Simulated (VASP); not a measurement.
# Fe (P6/mmm) in VASP: a series of runs

Runs on Fe. Level: PBEsol. Tasks: single point.

Everything below comes from runs of VASP 6.6.1. Logs are shortened: lines on timing, memory, paths and dates and some standing lists are left out, and cuts for length are marked.

## 1. The cell of the first run

The structure is hexagonal, space group P6/mmm (No. 191). Conventional cell: a = 3.758 Å, b = 3.758 Å, c = 2.361 Å, α = 90.00°, β = 90.00°, γ = 120.00°. Fe (site symmetry 6/mmm) has 14 Fe at 2.36 to 2.47 Å within 3.1 Å. Within 2.9 Å of Fe (site symmetry -6m2) lie 11 Fe at 2.17 to 2.47 Å.

This isn't the form of Fe at room conditions, which is bcc.

## 2. Single point, PBEsol (9.62 Å³/atom)

Input file INCAR:

```
SYSTEM = Fe
PREC     = Accurate       ! precision mode
ENCUT    = 520            ! plane-wave cutoff, eV
EDIFF    = 1E-6           ! SCF threshold, eV
ISMEAR   = -1             ! smearing method
SIGMA    = 0.1            ! smearing width, eV
LREAL    = .FALSE.        ! projectors in reciprocal space
LASPH    = .TRUE.         ! aspherical terms in the spheres
NELM     = 80             ! most SCF steps
ALGO     = Normal         ! electronic algorithm
ISIF     = 2              ! what is computed and relaxed
LWAVE    = .FALSE.        ! write WAVECAR
LCHARG   = .TRUE.         ! write CHGCAR
GGA      = PS             ! functional
LELF     = .TRUE.         ! ELF
LVHAR    = .TRUE.       
NBANDS   = 19             ! bands
```

Input file KPOINTS:

```
Automatic mesh
0
G
  11 11 15
  0 0 0
```

Input file POSCAR:

```
Fe
1.0
    3.7580093933      0.0000000000      0.0000000000
   -1.8790046967      3.2545316023      0.0000000000
    0.0000000000      0.0000000000      2.3606571220
Fe
3
Direct
    1.0000000000      1.0000000000      0.0000000000
    0.3333333333      0.6666666667      0.5000000000
    0.6666666667      0.3333333333      0.5000000000
```

Potentials or basis: VASP PAW PBE potentials, release 64 (Fe).

Run with:

```console
$ cat potpaw_PBE.64/Fe/POTCAR > POTCAR
$ mpirun -np 1 vasp_std > vasp.out
```

OUTCAR:

```text
SYSTEM = Fe
   PREC = Accurate
   ENCUT = 520
   EDIFF = 1E-6
   ISMEAR = -1
   LREAL = .FALSE.
   LASPH = .TRUE.
   NELM = 80
   ISIF = 2
   GGA = PS

 ion  position               nearest neighbor table
   1  0.000  0.000  0.000-   2 2.47   3 2.47   2 2.47   3 2.47   3 2.47   3 2.47   2 2.47   2 2.47
                             3 2.47   3 2.47   2 2.47   2 2.47
   2  0.333  0.667  0.500-   3 2.17   3 2.17   3 2.17   1 2.47   1 2.47   1 2.47   1 2.47   1 2.47
                             1 2.47
   3  0.667  0.333  0.500-   2 2.17   2 2.17   2 2.17   1 2.47   1 2.47   1 2.47   1 2.47   1 2.47
                             1 2.47

  LATTYP: Found a hexagonal cell.
 ALAT       =     3.7580093933
 C/A-ratio  =     0.6281669030

  Lattice vectors:

 A1 = (   3.7580093933,   0.0000000000,   0.0000000000)
 A2 = (  -1.8790046967,   3.2545316023,   0.0000000000)
 A3 = (   0.0000000000,   0.0000000000,   2.3606571220)

Analysis of symmetry for initial positions (statically):
=====================================================================
 Subroutine PRICEL returns:
 Original cell was already a primitive cell.

 Routine SETGRP: Setting up the symmetry group for a
 hexagonal supercell.

 Subroutine GETGRP returns: Found 24 space group operations
 (whereof 24 operations were pure point group operations)
 out of a pool of 24 trial point group operations.

The static configuration has the point symmetry D_6h.

Analysis of symmetry for dynamics (positions and initial velocities):
=====================================================================
 Subroutine PRICEL returns:
 Original cell was already a primitive cell.

 Routine SETGRP: Setting up the symmetry group for a
 hexagonal supercell.

 Subroutine GETGRP returns: Found 24 space group operations
 (whereof 24 operations were pure point group operations)
 out of a pool of 24 trial point group operations.

The dynamic configuration has the point symmetry D_6h.

 Subroutine INISYM returns: Found 24 space group operations
 (whereof 24 operations are pure point group operations),
 and found     1 'primitive' translations

----------------------------------------------------------------------------------------

                                     Primitive cell

  volume of cell :      28.8722

  direct lattice vectors                    reciprocal lattice vectors
     3.758009393  0.000000000  0.000000000     0.266098324  0.153631939  0.000000000
    -1.879004697  3.254531602  0.000000000     0.000000000  0.307263878  0.000000000
     0.000000000  0.000000000  2.360657122     0.000000000  0.000000000  0.423610863

  length of vectors
     3.758009393  3.758009393  2.360657122     0.307263878  0.307263878  0.423610863

  position of ions in fractional coordinates (direct lattice)
     0.000000000  0.000000000  0.000000000
     0.333333333  0.666666667  0.500000000
     0.666666667  0.333333333  0.500000000

  ion indices of the primitive-cell ions
   primitive index   ion index
                 1           1
                 2           2
                 3           3

----------------------------------------------------------------------------------------

 KPOINTS: Automatic mesh

Automatic generation of k-mesh.
 Grid dimensions read from file:
 generate k-points for:   11   11   15

 Generating k-lattice:

  Cartesian coordinates                     Fractional coordinates (reciprocal lattice)
     0.024190757  0.013966540  0.000000000     0.090909091  0.000000000  0.000000000
     0.000000000  0.027933080  0.000000000     0.000000000  0.090909091  0.000000000
     0.000000000  0.000000000  0.028240724     0.000000000  0.000000000  0.066666667

  Length of vectors
     0.027933080  0.027933080  0.028240724

  Shift w.r.t. Gamma in fractional coordinates (k-lattice)
     0.000000000  0.000000000  0.000000000

 Subroutine IBZKPT returns following result:
 ===========================================

 Found    128 irreducible k-points:

 Following reciprocal coordinates:
            Coordinates               Weight
  0.000000  0.000000  0.000000      1.000000
  0.090909  0.000000  0.000000      6.000000
  0.181818  0.000000  0.000000      6.000000
  0.272727  0.000000  0.000000      6.000000
  0.363636  0.000000  0.000000      6.000000
  0.454545  0.000000  0.000000      6.000000
[... 16 lines left out ...]
  0.090909  0.090909  0.066667     12.000000
  0.181818  0.090909  0.066667     24.000000
 [... further k-points ...]
   k-points           NKPTS =    128   k-points in BZ     NKDIM =    128   number of bands    NBANDS=     19
   number of dos      NEDOS =    301   number of ions     NIONS =      3
   total plane-waves  NPLWV =  14112
   dimension x,y,z NGX =    28 NGY =   28 NGZ =   18
   dimension x,y,z NGXF=    56 NGYF=   56 NGZF=   36
   ions per type =               3
   NGX,Y,Z   is equivalent  to a cutoff of  12.39, 12.39, 12.68 a.u.
   NGXF,Y,Z  is equivalent  to a cutoff of  24.77, 24.77, 25.35 a.u.
 SYSTEM =  Fe
   PREC   = accura    normal or accurate (medium, high low for compatibility)
   ISTART =      0    job   : 0-new  1-cont  2-samecut
   ICHARG =      2    charge: 1-file 2-atom 10-const
   ISPIN  =      1    spin polarized calculation?
   LNONCOLLINEAR =      F non collinear calculations
   LSORBIT =      F    spin-orbit coupling
   LASPH  =      T    aspherical Exc in radial PAW
   ENCUT  =  520.0 eV  38.22 Ry    6.18 a.u.   6.99  6.99  4.39*2*pi/ulx,y,z
   NELM   =     80;   NELMIN=  2; NELMDL= -5     # of ELM steps
   EDIFF  = 0.1E-05   stopping-criterion for ELM
   LREAL  =      F    real-space projection
   EDIFFG = 0.1E-04   stopping-criterion for IOM
   NSW    =      0    number of steps for IOM
   IBRION =     -1    ionic relax: 0-MD 1-quasi-New 2-CG
   NFREE  =      0    steps in history (QN), initial steepest desc. (CG)
   ISIF   =      2    stress and relaxation
   ISYM   =      2    0-nonsym 1-usesym 2-fastsym
   POTIM  = 0.5000    time-step for ionic-motion
   TEBEG  =    0.0;   TEEND  =   0.0 temperature during run
   PSTRESS=    0.0 pullay stress
   NELECT =      24.0000    total number of electrons
   NUPDOWN=      -1.0000    fix difference up-down
   EMIN   =  10.00;   EMAX   =-10.00  energy-range for DOS
   EFERMI =   0.00;   METHOD = LEGACY
   ISMEAR =    -1;   SIGMA  =   0.10  broadening in eV -4-tet -1-fermi 0-gaus
   EFERMI_NEDOS =   21; number of points for ismear=-14 and -15
   IALGO  =     38    algorithm
   IMIX   =      4    mixing-type and parameters
     AMIX     =   0.40;   BMIX     =  1.00
     AMIX_MAG =   1.60;   BMIX_MAG =  1.00
  volume/ion in A,a.u.               =       9.62        64.95
  Fermi-wavevector in a.u.,A,eV,Ry     =   1.539284  2.908825 32.237589  2.369396
  Thomas-Fermi vector in A             =   2.645534
   LORBIT       =      0    0 simple, 1 ext, 2 COOP (PROOUT), +10 PAW based schemes
   GGA     = PS    functional components
   LHFCALC =     F    Hartree Fock is set to
   AEXX    =    0.0000 exact exchange contribution
   IVDW    =     0    specifies the selected vdW correction
   LEPSILON=     F    determine dielectric tensor
   LRPA    =     F    only Hartree local field effects (RPA)
 non-spin polarized calculation
  energy-cutoff  :      520.00
  volume of cell :       28.87
 maximum number of plane-waves:       791
 NGX is ok and might be reduce to    28
   NGX = 13   NGY = 13   NGZ =  9

 number of electron      24.0000007 magnetization

 Free energy of the ion-electron system (eV)
  ---------------------------------------------------
  ext. energy  EPLUGINS =         0.00000000
  ---------------------------------------------------
  free energy    TOTEN  =       -26.30196088 eV

  energy without entropy =      -26.14078854  energy(sigma->0) =      -26.22137471

 E-fermi :   7.5639     XC(G=0): -14.2766

 val. band max:        7.5578507501   @ k =   0.2727   0.1818   0.4000
 cond. band min:       7.5640970487   @ k =   0.1818   0.1818   0.3333
 fundamental gap:      0.0062462985
 Fermi energy:         7.5638746061

 k-point     1 :       0.0000    0.0000    0.0000
  band No.  band energies     occupation
      1      -1.8599      2.00000
      2       2.6535      2.00000
      3       4.4142      2.00000
      4       4.4142      2.00000
      5       4.4400      2.00000
      6       4.4400      2.00000
[... 11 lines left out ...]
     18      16.0006      0.00000
     19      16.0085      0.00000

 k-point     2 :       0.0909    0.0000    0.0000
  band No.  band energies     occupation
      1      -1.7262      2.00000
      2       2.6861      2.00000
      3       3.9647      2.00000
      4       4.1516      2.00000
      5       4.5265      2.00000
      6       4.8472      2.00000
[... 11 lines left out ...]
     18      14.4388      0.00000
     19      17.0594      0.00000

 k-point     3 :       0.1818    0.0000    0.0000
  band No.  band energies     occupation
      1      -1.3337      2.00000
      2       2.7238      2.00000
      3       3.4872      2.00000
      4       4.0152      2.00000
      5       4.2358      2.00000
      6       5.1478      2.00000
[... 11 lines left out ...]
     18      12.9604      0.00000
     19      17.2326      0.00000

 k-point     4 :       0.2727    0.0000    0.0000
  band No.  band energies     occupation
      1      -0.7094      2.00000
      2       2.5418      2.00000
      3       3.2462      2.00000
      4       3.8786      2.00000
      5       4.0018      2.00000
      6       5.0458      2.00000
[... 11 lines left out ...]
     18      11.5687      0.00000
     19      17.2142      0.00000

 k-point     5 :       0.3636    0.0000    0.0000
  band No.  band energies     occupation
      1       0.0969      2.00000
      2       2.2197      2.00000
      3       2.8210      2.00000
      4       3.8849      2.00000
      5       4.0786      2.00000
      6       4.8232      2.00000
[... 11 lines left out ...]
     18      10.2730      0.00000
     19      17.1935      0.00000

 k-point     6 :       0.4545    0.0000    0.0000
  band No.  band energies     occupation
      1       0.9960      2.00000
      2       1.8646      2.00000
      3       2.2172      2.00000
      4       4.1745      2.00000
      5       4.1773      2.00000
      6       4.5178      2.00000
[... 11 lines left out ...]
     18       9.1029      0.00000
     19      17.1858      0.00000

 k-point     7 :       0.0909    0.0909    0.0000
  band No.  band energies     occupation
      1      -1.4632      2.00000
      2       2.7253      2.00000
      3       3.7118      2.00000
      4       3.7676      2.00000
      5       4.6662      2.00000
      6       4.8961      2.00000
[... 11 lines left out ...]
     18      13.0926      0.00000
     19      17.9362      0.00000

 k-point     8 :       0.1818    0.0909    0.0000
  band No.  band energies     occupation
      1      -0.9557      2.00000
      2       2.6573      2.00000
      3       3.3073      2.00000
      4       3.6409      2.00000
      5       4.4703      2.00000
      6       5.0799      2.00000
[... 256 lines left out ...]
 k-point    20 :       0.2727    0.0000    0.0667
  band No.  band energies     occupation
      1      -0.5852      2.00000
      2       2.6260      2.00000
      3       3.3064      2.00000
      4       3.8645      2.00000
      5       3.9766      2.00000
      6       5.1162      2.00000
[... 11 lines left out ...]
     18      11.7836      0.00000
     19      17.2265      0.00000

 k-point    21 :       0.3636    0.0000    0.0667
  band No.  band energies     occupation
      1       0.2122      2.00000
      2       2.3032      2.00000
      3       2.8959      2.00000
      4       3.8988      2.00000
      5       4.0620      2.00000
      6       4.8851      2.00000
[... 11 lines left out ...]
     18      10.5637      0.00000
     19      17.1970      0.00000

 k-point    22 :       0.4545    0.0000    0.0667
  band No.  band energies     occupation
      1       1.1003      2.00000
      2       1.9601      2.00000
      3       2.2921      2.00000
      4       4.1608      2.00000
      5       4.2114      2.00000
      6       4.5683      2.00000
[... 11 lines left out ...]
     18       9.5613      0.00000
     19      17.1857      0.00000

 k-point    23 :       0.0909    0.0909    0.0667
  band No.  band energies     occupation
      1      -1.3314      2.00000
      2       2.8240      2.00000
      3       3.6976      2.00000
      4       3.7371      2.00000
      5       4.6562      2.00000
      6       4.7717      2.00000
[... 11 lines left out ...]
     18      13.2327      0.00000
     19      18.0046      0.00000

 k-point    24 :       0.1818    0.0909    0.0667
  band No.  band energies     occupation
      1      -0.8289      2.00000
      2       2.7511      2.00000
      3       3.3364      2.00000
      4       3.6313      2.00000
      5       4.4630      2.00000
      6       5.0575      2.00000
[... 11 lines left out ...]
     18      12.0064      0.00000
     19      17.8807      0.00000

 [... further k-points ...]

------------------------ aborting loop because EDIFF is reached ----------------------------------------

  FORCE on cell =-STRESS in cart. coord.  units (eV):
  Direction    XX          YY          ZZ          XY          YZ          ZX
  --------------------------------------------------------------------------------------
  -------------------------------------------------------------------------------------
  Total        2.4706833      2.4706833      2.1923861     -0.0000000      0.0000000      0.0000000
  in kB      137.1034537    137.1034537    121.6601508     -0.0000000      0.0000000      0.0000000
  external PRESSURE =     131.9556861 kB  Pullay stress =       0.0000000 kB

 VOLUME and BASIS-vectors are now :
 -----------------------------------------------------------------------------
  energy-cutoff  :      520.00
  volume of cell :       28.87
      direct lattice vectors                 reciprocal lattice vectors
     3.758009393  0.000000000  0.000000000     0.266098324  0.153631939  0.000000000
    -1.879004697  3.254531602  0.000000000     0.000000000  0.307263878  0.000000000
     0.000000000  0.000000000  2.360657122     0.000000000  0.000000000  0.423610863

 POSITION                                       TOTAL-FORCE (eV/Angst)
 -----------------------------------------------------------------------------------
      0.00000      0.00000      0.00000         0.000000      0.000000      0.000000
     -0.00000      2.16969      1.18033         0.000000     -0.000000      0.000000
      1.87900      1.08484      1.18033        -0.000000      0.000000     -0.000000
 -----------------------------------------------------------------------------------
    total drift:                               -0.000000      0.000000     -0.000000

  FREE ENERGIE OF THE ION-ELECTRON SYSTEM (eV)
  ---------------------------------------------------
  free  energy   TOTEN  =       -26.3019608766 eV

  energy  without entropy=      -26.1407885365  energy(sigma->0) =      -26.22137471
```

It took 2.1 min on 1 thread of Intel Xeon 8259CL, shared host; peak memory 0.18 GiB.

What came out:

```yaml
Free_energy: -26.3020 eV
Pressure: 13.2 GPa
Band_gap_on_the_k_mesh: zero (bands 12 and 13 overlap by 1.60 eV)
```

Caveat: the cell stands under pressure; the PAW data sets were made with another functional, which shifts forces and pressure a little; the run has no spin polarisation. Spin polarisation is off, so any magnetic state and its effect on volume and gap are missing.

## 3. Single point, PBEsol (10.03 Å³/atom)

This run uses another cell than the first one, of 10.03 Å³/atom.

Input file INCAR:

```
SYSTEM = Fe
PREC = Accurate
ENCUT = 520
EDIFF = 1E-6
ISMEAR = -1
SIGMA = 0.1
LREAL = .FALSE.
LASPH = .TRUE.
NELM = 100
ALGO = Normal
ISIF = 2
LWAVE = .FALSE.
LCHARG = .TRUE.
GGA = PS
LELF = .TRUE.
LVHAR = .TRUE.
NBANDS = 19
```

KPOINTS is that of step 2.

Input file POSCAR:

```
Fe
1.0
    3.8094953719      0.0000000000      0.0000000000
   -1.9047476859      3.2991197677      0.0000000000
    0.0000000000      0.0000000000      2.3929989098
Fe
3
Direct
    1.0000000000      1.0000000000      0.0000000000
    0.3333333333      0.6666666667      0.5000000000
    0.6666666667      0.3333333333      0.5000000000
```

Potentials or basis: VASP PAW PBE potentials, release 64 (Fe).

Run with:

```console
$ cat potpaw_PBE.64/Fe/POTCAR > POTCAR
$ mpirun -np 1 vasp_std > vasp.out
```

Run time: 98 s. Hardware: 1 thread of Intel Xeon 8259CL, shared host; peak memory 0.18 GiB.

Results (log left out):

- Free energy: -26.3468 eV
- Pressure: -0.4 GPa
- Band gap on the k mesh: zero (bands 12 and 13 overlap by 1.50 eV)

Stress tensor (GPa, compression positive):
```
-0.27  0.00  0.00
 0.00 -0.27  0.00
 0.00  0.00 -0.59
```

Levels at points of the mesh, in eV from the Fermi level:
| k point | band 9 | band 10 | band 11 | band 12 | band 13 | band 14 | band 15 | band 16 |
| --- | --- | --- | --- | --- | --- | --- | --- | --- |
| (0.00, 0.00, 0.00) | -1.40 | -1.40 | -0.91 | -0.91 | -0.82 | -0.82 | 1.01 | 1.01 |

Caveat: the PAW data sets were made with another functional, which shifts forces and pressure a little; the run has no spin polarisation. Spin polarisation is off, so any magnetic state and its effect on volume and gap are missing.
